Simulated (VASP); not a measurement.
# Sn2HO2 in VASP: single point with PBE+D3(BJ)

Aim: the single point of Sn2HO2 with PBE+D3(BJ).

All numbers are computed with VASP 6.6.1; they aren't measurements. Logs are shortened: lines on timing, memory, paths and dates and some standing lists are left out, and cuts for length are marked.

## Step 1: The cell of the first run

The cell holds a slab with vacuum, 5 atoms: a = 3.820 Å, b = 3.820 Å, c = 17.863 Å, α = 90.00°, β = 90.00°, γ = 90.00°.

## Step 2: Single point, PBE+D3(BJ), collinear spin

INCAR reads:

```
ALGO = Normal
AMIX = 0.1
AMIX_MAG = 0.4
BMIX = 1E-4
BMIX_MAG = 1E-4
DIPOL = 0.5 0.5 0.314
EDIFF = 1E-6
ENCUT = 640
GGA = PE
GGA_COMPAT = False
IDIPOL = 3
ISIF = 2
ISMEAR = 0
ISPIN = 2
IVDW = 12
KPAR = 4
LASPH = True
LCHARG = False
LDIPOL = True
LORBIT = 11
LREAL = False
LWAVE = False
MAGMOM = 0 0 0 0 1
NBANDS = 32
NELM = 300
NELMDL = -8
PREC = Accurate
SIGMA = 0.05
```

KPOINTS reads:

```
k-points
0
Gamma
  7 7 1
```

POSCAR reads:

```
Sn2HO2
1.0
    3.8201526293      0.0003049820      0.0000000000
   -0.0003049820      3.8201526293      0.0000000000
    0.0000000000      0.0000000000     17.8630377374
Sn O H
2 2 1
Direct
    0.9999456088      0.9999456088      0.2239260790
    0.4999456088      0.4999456088      0.3562125228
    0.9999456088      0.4999456088      0.2900693009
    0.4999456088      0.9999456088      0.2900693009
    0.9999456088      0.9999456088      0.4114548974
```

Potentials or basis: VASP PAW PBE potentials, release 64 (Sn_d, O, H).

On the command line:

```console
$ cat potpaw_PBE.64/Sn_d/POTCAR potpaw_PBE.64/O/POTCAR potpaw_PBE.64/H/POTCAR > POTCAR
$ mpirun -np 4 vasp_std > vasp.out
```

OUTCAR:

```text
AMIX = 0.1
   AMIX_MAG = 0.4
   EDIFF = 1E-6
   ENCUT = 640
   GGA = PE
   ISIF = 2
   ISMEAR = 0
   ISPIN = 2
   IVDW = 12
   LASPH = True
   LORBIT = 11
   LREAL = False
   NELM = 300
   NELMDL = -8
   PREC = Accurate
 IVDW          = 12

 ion  position               nearest neighbor table
   1  1.000  1.000  0.224-   3 2.25   4 2.25   3 2.25   4 2.25   2 3.59   2 3.59   2 3.59   2 3.59

   2  0.500  0.500  0.356-   3 2.25   4 2.25   4 2.25   3 2.25   1 3.59   1 3.59   1 3.59   1 3.59

   3  1.000  0.500  0.290-   1 2.25   2 2.25   1 2.25   2 2.25
   4  0.500  1.000  0.290-   1 2.25   2 2.25   2 2.25   1 2.25
   5  1.000  1.000  0.411-

  LATTYP: Found a simple tetragonal cell.
 ALAT       =     3.8201526415
 C/A-ratio  =     4.6760010434

  Lattice vectors:

 A1 = (   3.8201526293,   0.0003049820,   0.0000000000)
 A2 = (  -0.0003049820,   3.8201526293,   0.0000000000)
 A3 = (   0.0000000000,   0.0000000000,  17.8630377374)

Analysis of symmetry for initial positions (statically):
=====================================================================
 Subroutine PRICEL returns:
 Original cell was already a primitive cell.

 Routine SETGRP: Setting up the symmetry group for a
 simple tetragonal supercell.

 Subroutine GETGRP returns: Found  8 space group operations
 (whereof  2 operations were pure point group operations)
 out of a pool of 16 trial point group operations.

The static configuration has the point symmetry C_1h.
 The point group associated with its full space group is C_4v.

Analysis of symmetry for dynamics (positions and initial velocities):
=====================================================================
 Subroutine PRICEL returns:
 Original cell was already a primitive cell.

 Routine SETGRP: Setting up the symmetry group for a
 simple tetragonal supercell.

 Subroutine GETGRP returns: Found  8 space group operations
 (whereof  2 operations were pure point group operations)
 out of a pool of 16 trial point group operations.

The dynamic configuration has the point symmetry C_1h.
 The point group associated with its full space group is C_4v.

Analysis of structural, dynamic, and magnetic symmetry:
=====================================================================
 Subroutine PRICEL returns:
 Original cell was already a primitive cell.

 Routine SETGRP: Setting up the symmetry group for a
 simple tetragonal supercell.

 Subroutine GETGRP returns: Found  8 space group operations
 (whereof  2 operations were pure point group operations)
 out of a pool of 16 trial point group operations.

The overall configuration has the point symmetry C_1h.
 The point group associated with its full space group is C_4v.

 Subroutine INISYM returns: Found  8 space group operations
 (whereof  2 operations are pure point group operations),
 and found     1 'primitive' translations

----------------------------------------------------------------------------------------

                                     Primitive cell

  volume of cell :     260.6854

  direct lattice vectors                    reciprocal lattice vectors
     3.820152629  0.000304982  0.000000000     0.261769644  0.000020898  0.000000000
    -0.000304982  3.820152629  0.000000000    -0.000020898  0.261769644  0.000000000
     0.000000000  0.000000000 17.863037737     0.000000000  0.000000000  0.055981520

  length of vectors
     3.820152641  3.820152641 17.863037737     0.261769645  0.261769645  0.055981520

  position of ions in fractional coordinates (direct lattice)
     0.999945609  0.999945609  0.223926079
     0.499945609  0.499945609  0.356212523
     0.999945609  0.499945609  0.290069301
     0.499945609  0.999945609  0.290069301
     0.999945609  0.999945609  0.411454897

  ion indices of the primitive-cell ions
   primitive index   ion index
                 1           1
                 2           2
                 3           3
                 4           4
[... 35 lines left out ...]
  0.285714  0.142857  0.000000      8.000000
  0.428571  0.142857  0.000000      8.000000
  0.285714  0.285714  0.000000      4.000000
  0.428571  0.285714  0.000000      8.000000
  0.428571  0.428571  0.000000      4.000000
   k-points           NKPTS =     10   k-points in BZ     NKDIM =     10   number of bands    NBANDS=     32
   number of dos      NEDOS =    301   number of ions     NIONS =      5
   total plane-waves  NPLWV = 153600
   dimension x,y,z NGX =    32 NGY =   32 NGZ =  150
   dimension x,y,z NGXF=    64 NGYF=   64 NGZF=  300
   ions per type =               2   2   1
   NGX,Y,Z   is equivalent  to a cutoff of  13.93, 13.93, 13.96 a.u.
   NGXF,Y,Z  is equivalent  to a cutoff of  27.85, 27.85, 27.92 a.u.
 SYSTEM =  unknown system
   PREC   = accura    normal or accurate (medium, high low for compatibility)
   ISTART =      0    job   : 0-new  1-cont  2-samecut
   ICHARG =      2    charge: 1-file 2-atom 10-const
   ISPIN  =      2    spin polarized calculation?
   LNONCOLLINEAR =      F non collinear calculations
   LSORBIT =      F    spin-orbit coupling
   LASPH  =      T    aspherical Exc in radial PAW
   ENCUT  =  640.0 eV  47.04 Ry    6.86 a.u.   7.88  7.88 36.85*2*pi/ulx,y,z
   NELM   =    300;   NELMIN=  2; NELMDL= -8     # of ELM steps
   EDIFF  = 0.1E-05   stopping-criterion for ELM
   LREAL  =      F    real-space projection
   EDIFFG = 0.1E-04   stopping-criterion for IOM
   NSW    =      0    number of steps for IOM
   IBRION =     -1    ionic relax: 0-MD 1-quasi-New 2-CG
   NFREE  =      0    steps in history (QN), initial steepest desc. (CG)
   ISIF   =      2    stress and relaxation
   ISYM   =      2    0-nonsym 1-usesym 2-fastsym
   POTIM  = 0.5000    time-step for ionic-motion
   TEBEG  =    0.0;   TEEND  =   0.0 temperature during run
   PSTRESS=    0.0 pullay stress
   NELECT =      41.0000    total number of electrons
   NUPDOWN=      -1.0000    fix difference up-down
   EMIN   =  10.00;   EMAX   =-10.00  energy-range for DOS
   EFERMI =   0.00;   METHOD = LEGACY
   ISMEAR =     0;   SIGMA  =   0.05  broadening in eV -4-tet -1-fermi 0-gaus
   EFERMI_NEDOS =   21; number of points for ismear=-14 and -15
   IALGO  =     38    algorithm
   IMIX   =      4    mixing-type and parameters
     AMIX     =   0.10;   BMIX     =  0.00
     AMIX_MAG =   0.40;   BMIX_MAG =  0.00
  volume/ion in A,a.u.               =      52.14       351.84
  Fermi-wavevector in a.u.,A,eV,Ry     =   0.883684  1.669921 10.624765  0.780898
  Thomas-Fermi vector in A             =   2.004484
   LORBIT       =     11    0 simple, 1 ext, 2 COOP (PROOUT), +10 PAW based schemes
   GGA     = PE    functional components
   LHFCALC =     F    Hartree Fock is set to
   AEXX    =    0.0000 exact exchange contribution
   IVDW    =    12    specifies the selected vdW correction
   LEPSILON=     F    determine dielectric tensor
   LRPA    =     F    only Hartree local field effects (RPA)
 spin polarized calculation
 Gauss-broadening in eV      SIGMA  =   0.05
  energy-cutoff  :      640.00
  volume of cell :      260.69
 maximum number of plane-waves:      9619
 NGX is ok and might be reduce to    32

 dipolmoment           0.000000      0.000000     -0.014598 electrons x Angstroem

 number of electron      41.0000020 magnetization       1.0986579

 dipolmoment           0.000000      0.000000      0.015203 electrons x Angstroem

 Free energy of the ion-electron system (eV)
  ---------------------------------------------------
  ext. energy  EPLUGINS =         0.00000000
  ---------------------------------------------------
  free energy    TOTEN  =       -23.83081282 eV

  energy without entropy =      -23.83013808  energy(sigma->0) =      -23.83047545

 E-fermi :  -1.7018     XC(G=0):  -3.6856

 val. band max:       -1.7284699253   @ k =   0.0000   0.0000   0.0000
 cond. band min:      -1.6302325637   @ k =   0.4286   0.1429   0.0000
 fundamental gap:      0.0982373616
 Fermi energy:        -1.7017866841

 spin component 1

 k-point     1 :       0.0000    0.0000    0.0000
  band No.  band energies     occupation
      1     -22.9321      1.00000
      2     -22.5668      1.00000
      3     -22.5469      1.00000
      4     -22.5469      1.00000
      5     -22.5256      1.00000
      6     -22.5167      1.00000
[... 339 lines left out ...]
     31       7.2335      0.00000
     32       7.2446      0.00000
 Fermi energy:        -1.7017866841

 spin component 2

 k-point     1 :       0.0000    0.0000    0.0000
  band No.  band energies     occupation
      1     -22.9035      1.00000
      2     -22.5490      1.00000
      3     -22.5152      1.00000
      4     -22.5152      1.00000
      5     -22.4940      1.00000
      6     -22.4742      1.00000
[... 339 lines left out ...]
     31       7.3383      0.00000
     32       7.4100      0.00000

------------------------ aborting loop because EDIFF is reached ----------------------------------------

 vacuum level on the upper side and lower side of the slab       (xc-potential included)         0.043        -0.147

 Edisp (eV)   -0.65777

 E8    (eV) :    -0.2836

  FORCE on cell =-STRESS in cart. coord.  units (eV):
  Direction    XX          YY          ZZ          XY          YZ          ZX
  --------------------------------------------------------------------------------------
  -------------------------------------------------------------------------------------
  Total      -1.17722    -1.17722    -0.63935    -0.00000     0.00000    -0.00000
  in kB      -7.23523    -7.23523    -3.92943    -0.00000     0.00000    -0.00000
  external pressure =       -6.13 kB  Pullay stress =        0.00 kB

 VOLUME and BASIS-vectors are now :
 -----------------------------------------------------------------------------
  energy-cutoff  :      640.00
  volume of cell :      260.69
      direct lattice vectors                 reciprocal lattice vectors
     3.820152629  0.000304982  0.000000000     0.261769644  0.000020898  0.000000000
    -0.000304982  3.820152629  0.000000000    -0.000020898  0.261769644  0.000000000
     0.000000000  0.000000000 17.863037737     0.000000000  0.000000000  0.055981520

 POSITION                                       TOTAL-FORCE (eV/Angst)
 -----------------------------------------------------------------------------------
      3.81964      3.82025      4.00000        -0.000000      0.000000      0.035088
      1.90972      1.91002      6.36304        -0.000000      0.000000      0.117115
      3.81979      1.91017      5.18152         0.000000      0.000000     -0.109410
      1.90956      3.82010      5.18152         0.000000     -0.000000     -0.109410
      3.81964      3.82025      7.34983        -0.000000      0.000000      0.066618
 -----------------------------------------------------------------------------------
    total drift:                               -0.000003     -0.000003     -0.005174

  FREE ENERGIE OF THE ION-ELECTRON SYSTEM (eV)
  ---------------------------------------------------
  free  energy   TOTEN  =       -24.4885842201 eV

  energy  without entropy=      -24.4879094747  energy(sigma->0) =      -24.48824685

 vacuum level on the upper side and lower side of the slab         3.122         2.925

 total charge

# of ion       s       p       d       tot
------------------------------------------
    1        1.279   0.763  10.054  12.096
    2        1.252   0.752  10.062  12.066
    3        1.573   3.426   0.000   4.999
    4        1.573   3.426   0.000   4.999
    5        0.398   0.002   0.000   0.399
--------------------------------------------------
tot          6.073   8.369  20.116  34.559

 magnetization (x)

# of ion       s       p       d       tot
------------------------------------------
    1        0.002  -0.003   0.002   0.001
    2        0.094   0.009   0.008   0.110
    3        0.001   0.049   0.000   0.050
    4        0.001   0.049   0.000   0.050
    5        0.310   0.001   0.000   0.311
--------------------------------------------------
tot          0.408   0.103   0.010   0.521
```

Wall time 28 min (4 MPI ranks of Intel Xeon Platinum 8488C (Sapphire Rapids), shared host); peak memory 0.68 GiB.

What came out:

| Property | Result |
| --- | --- |
| Free energy | -24.4886 eV |
| Largest force | 0.117 eV/Å |
| Band gap on the k mesh | 0.10 eV (least direct gap 0.94 eV) |
| Net moment | 1.10 μB per cell |
| Site moments | Sn +0.00, +0.11; O +0.05; H +0.31 μB |
| Valence electrons inside the program's atomic spheres | Sn 12.10, 12.07; O 5.00; H 0.40 |
| Dispersion energy per atom | -0.132 eV |

Forces in eV/Å, atoms in the order of the input:
```
Sn   0.000  0.000  0.035
Sn   0.000  0.000  0.117
O    0.000  0.000 -0.109
O    0.000  0.000 -0.109
H    0.000  0.000  0.067
```

Caveat: a moment this small can come from the mesh or the smearing; spin-orbit coupling is left out, which moves the levels of the heavy elements.
